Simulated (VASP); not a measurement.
**Be2C: single point with PBE**

Crystal: Be2C.

```
CELL_PARAMETERS angstrom
0.00000 2.19349 2.19349
2.19349 0.00000 2.19349
2.19349 2.19349 0.00000
ATOMIC_POSITIONS crystal
C 0.00000 0.00000 0.00000
Be 0.75000 0.75000 0.75000
Be 0.25000 0.25000 0.25000
```

```yaml
Program: VASP 6.6.1
Task: single point
Functional: PBE
Potentials_or_basis: VASP PAW PBE potentials, release 64 (C, Be)
Cutoff: 600 eV
k_mesh: 11 × 11 × 11
Occupations: fermi-dirac, width 0.05 eV
Spin: no spin polarisation
Dipole_correction: no
Further_INCAR_settings: ALGO = Normal; EDIFF = 1e-06; NBANDS = 11
```

The pressure is -7.3 GPa and the band gap on the k mesh is 1.23 eV (least direct gap 4.05 eV).

Levels at points of the mesh, in eV from the valence-band top:
| k point | band 2 | band 3 | band 4 | band 5 | band 6 | band 7 |
| --- | --- | --- | --- | --- | --- | --- |
| (0.00, 0.00, 0.00) | 0.00 | 0.00 | 0.00 | 4.05 | 4.05 | 4.05 |

Wall time 22 s on 1 thread of Intel(R) Xeon(R) Platinum 8259CL CPU @ 2.50GHz (Skylake/Cascade Lake), with other jobs on the host, peak memory 0.15 GiB.

Caveat: the cell stands under tension; an odd mesh through Γ misses points on the zone boundary, where band edges can lie. PBE gaps usually lie below the measured ones, often by a third to a half.
